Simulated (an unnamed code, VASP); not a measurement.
PbS in VASP and in the unnamed code

Contents of INCAR:

```
SYSTEM = PbS
PREC = Accurate ; ENCUT = 520
EDIFF = 1E-6 ; ISMEAR = 0
SIGMA = 0.02 ; LREAL = .FALSE.
LASPH = .TRUE. ; NELM = 80
ALGO = Normal ; ISIF = 2
LWAVE = .FALSE. ; LCHARG = .FALSE.
GGA = PS ; NBANDS = 17
```

KPOINTS

```
Automatic mesh
0
G
  9 9 9
  0 0 0
```

The input POSCAR:

```
PbS
1.0
    2.0545423823      1.1861905974      3.3051752919
   -2.0545423823      1.1861905974      3.3051752919
    0.0000000000     -2.3723811949      3.3051752919
Pb S
1 1
Direct
    1.0047069605      1.0047069605      1.0047069605
    0.4508943695      0.4508943695      0.4508943695
```

Input for the unnamed code:

```yaml
crystal:
  lattice:
    - [2.0545423823, 1.1861905974, 3.3051752919]
    - [-2.0545423823, 1.1861905974, 3.3051752919]
    - [0.0, -2.3723811949, 3.3051752919]
  atoms:
    - { symbol: Pb, position: [1.0047069605, 1.0047069605, 1.0047069605] }
    - { symbol: S, position: [0.4508943695, 0.4508943695, 0.4508943695] }
basis:
  ecutwfc: 420
kpoints:
  mp_grid: { grid: [9, 9, 9] }
hamiltonian:
  xc: pbesol
scf:
  occupations: { method: gaussian, width: 0.02 }
output:
  forces: true
  stress: true
  eigenvalues: true
```

Alike in both runs: task single point; functional PBEsol; k mesh 9 × 9 × 9; occupations gaussian, width 0.02 eV; no spin polarisation.

```csv
,VASP,unnamed code
version,VASP 6.6.1,unnamed code
potentials or method,"VASP PAW PBE potentials, release 64 (Pb_d, S)","scalar-relativistic, plane waves, PAW"
plane-wave cutoff (eV),520,420
valence electrons in the cell,20,20
```

|  | VASP | unnamed code | unnamed code less VASP |
| --- | --- | --- | --- |
| pressure (GPa) | 9.3 | 9.4 | +0.04 |
| traceless stress, the component that is largest in VASP (GPa) | -1.64 | -1.62 | +0.012 |
| rms of the force components (eV/Å) | 0.857 | 0.853 | -0.0036 |

VASP's potentials were made for PBE, not for PBEsol. Atom by atom the forces differ by 0.004 eV/Å (rms over components).

Neither program's run includes spin-orbit coupling.

How long it took:

- unnamed code: 11 s of wall time on 1 thread (processor not recorded), started by `dft run input.yaml --threads 1 --pin off --max-ram 1331MiB --backend cpu --events-out ev --progress --plain --runs-dir out`.

Each run was timed once on a host shared with other jobs, which can slow it. A run may also have computed things that aren't shown. The unnamed code was a development build. These times show the scale of the cost.
